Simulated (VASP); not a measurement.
Here is a VASP 6.6.1 calculation.

The input INCAR:

```
SYSTEM = Sb
ALGO = Normal ; EDIFF = 1E-8
ENCUT = 400 ; GGA = PS
GGA_COMPAT = .FALSE. ; ISIF = 2
ISMEAR = -1 ; LASPH = .TRUE.
LCHARG = .FALSE. ; LEFG = .TRUE.
LREAL = .FALSE. ; LWAVE = .FALSE.
NBANDS = 8 ; NELM = 120
PREC = Accurate ; SIGMA = 0.08
```

The input KPOINTS:

```
k-points
0
G
  12 12 12
  0 0 0
```

POSCAR

```
Sb
1.0
    3.1600000000      0.0316000000      0.0316000000
    0.0316000000      3.1600000000      0.0316000000
    0.0316000000      0.0316000000      3.1600000000
Sb
1
Direct
    0.0000000000      0.0000000000      0.0000000000
```

Potentials or basis: VASP PAW PBE potentials, release 64 (Sb).

Run with:

```sh
$ cat potpaw_PBE.64/Sb/POTCAR > POTCAR
$ mpirun -np 1 vasp_std > vasp.out
```

Problem. Predict the pressure.

Solution. -4.6 GPa.

Problem. What does it give for the band gap on the k mesh?

Solution. Zero (an odd number of electrons rules out a gap without spin polarisation).

Electric field gradients, principal values (V/Å²):
```
atom   least  middle  greatest (by size)
1 Sb  -5.809  -5.809              11.619
```

Caveat: the cell differs from its parent crystal (equal xy, yz and zx shear strains of +2 %); the cell stands under tension; without QUAD_EFG the Cq values of the log hold for a quadrupole moment of 1 mb, not for the nuclei; the PAW data sets were made with another functional, which shifts forces and pressure a little; spin-orbit coupling is left out, which moves the levels of the heavy elements; an odd number of electrons without spin polarisation forces a metal; a magnetic or distorted state may lie lower.

Timing: the VASP run behind this needed 17 s of wall time on one MPI rank of Intel Xeon 8481C. The host was shared, so the time is rough.
